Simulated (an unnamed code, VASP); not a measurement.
Pt in VASP and in the unnamed code

```
Pt
1.0
     0.00000    1.95790    1.90895
     1.95790    0.00000    1.90895
     1.95790    1.95790    0.00000
Pt
1
Direct
  0.00000 0.00000 0.00000
```

Change from the starting cell: strain +0.000 along x and y, -0.025 along z, atoms carried along.

Alike in both runs: task single point; functional r2SCAN; k mesh 20 × 20 × 20; occupations gaussian, width 0.15 eV; no spin polarisation.

|  | VASP | unnamed code |
| --- | --- | --- |
| version | VASP 6.6.1 | unnamed code |
| potentials or method | VASP PAW PBE potentials, release 64 (Pt) | scalar-relativistic, plane waves, PAW |
| plane-wave cutoff (eV) | 520 | 500 |
| valence electrons in the cell | 10 | 18 |

```tsv
	VASP	unnamed code	unnamed code less VASP
gap on the k mesh at the Fermi level (eV)	none	none	-
pressure (GPa)	14.5	13.6	-0.97
traceless stress, the component that is largest in VASP (GPa)	1.58	1.55	-0.025
```

VASP's potentials were made for PBE, not for r2SCAN. A gap of «none» marks a metal or a gap that the smearing closes. VASP's potentials hold 10 valence electrons a cell and the unnamed code's 18, so a difference there can come from the potentials and not from the codes.

Neither program's run includes spin-orbit coupling.

Run times:

- unnamed code: 25 s of wall time on 1 thread of an Intel Xeon Platinum 8259CL (Skylake/Cascade Lake), started by `dft run input.yaml --threads 1 --pin off --max-ram 2560MiB --backend cpu --events-out ev --progress --plain --runs-dir out`.

Each run was timed once on a host shared with other jobs, which can slow it. A run may also have computed things that aren't shown. The unnamed code was a development build. These times show the scale of the cost.
